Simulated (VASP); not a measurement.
Set up this calculation in VASP 6.6.1, as the native input.

```
Task                   : single point
Functional             : PBEsol
Potentials or basis    : VASP PAW PBE potentials, release 64 (Mg, Sb, Ge_d)
Cutoff                 : 520 eV
k mesh                 : 2 × 2 × 2
Occupations            : fermi-dirac, width 0.19 eV
Spin                   : no spin polarisation
Dipole correction      : no
Further INCAR settings : LREAL = Auto; ALGO = Normal; EDIFF = 1e-06; NBANDS = 66
```

The structure of MgGeSb2 lies in POSCAR:

```
MgGeSb2
1.0
    8.8048220533      0.0000000000      0.0000000000
    0.0000000000      8.8048220533      0.0000000000
    0.0000000000      0.0000000000      6.4951829317
Mg Sb Ge
4 8 4
Direct
    0.0053937490      0.0042531240      0.0125416021
    0.0399755949      0.5170696208      0.0579281606
    0.5039926955     -0.0207643038     -0.0220985308
    0.5260094948      0.4963134943      0.0071426780
   -0.0122045624      0.2595013262      0.2914709285
    0.2478060302     -0.0329757942      0.7478631551
    0.0165897731      0.7556886397      0.3106051086
    0.2464064562      0.5250581979      0.7717933510
    0.4831240171      0.2447957479      0.2516167777
    0.7174070029      0.0020985092      0.7332709564
    0.4925160297      0.7394440184      0.2599132338
    0.7608686421      0.5065843436      0.7077794495
    0.2722686484      0.2700279444      0.4891976151
    0.2768102507      0.7212634124      0.5371914905
    0.7551139546      0.2765298362      0.4813153121
    0.7385727912      0.7712313729      0.4702255552
```

These files were run (other wordings do the same):

INCAR

```
SYSTEM = MgGeSb2
PREC = Accurate
ENCUT = 520
EDIFF = 1E-6
ISMEAR = -1
SIGMA = 0.19
LREAL = Auto
LASPH = .True.
NELM = 100
ALGO = Normal
ISIF = 2
LWAVE = .False.
LCHARG = .False.
GGA = PS
NBANDS = 66
```

KPOINTS

```
regular mesh
0
Gamma
  2 2 2
  0 0 0
```

Potentials or basis: VASP PAW PBE potentials, release 64 (Mg, Sb, Ge_d).

Launch:

```bash
$ cat potpaw_PBE.64/Mg/POTCAR potpaw_PBE.64/Sb/POTCAR potpaw_PBE.64/Ge_d/POTCAR > POTCAR
$ mpirun -np 1 vasp_std > vasp.out
```

It gave:

| Item | Value |
| --- | --- |
| Pressure | 2.3 GPa |
| Largest force | 3.584 eV/Å |
| Band gap on the k mesh | zero (bands 52 and 53 overlap by 0.24 eV) |

Caveat: the k points lie up to 0.48 Å⁻¹ apart; the atoms stand as in a frame of molecular dynamics; semilocal functionals underestimate gaps, and a narrow one can read as zero; the PAW data sets were made with another functional, which shifts forces and pressure a little; spin-orbit coupling is left out, which moves the levels of the heavy elements.

Wall time 5.8 min on 1 thread of Intel(R) Xeon(R) Platinum 8559C (Emerald Rapids), on a shared host, peak memory 0.59 GiB.
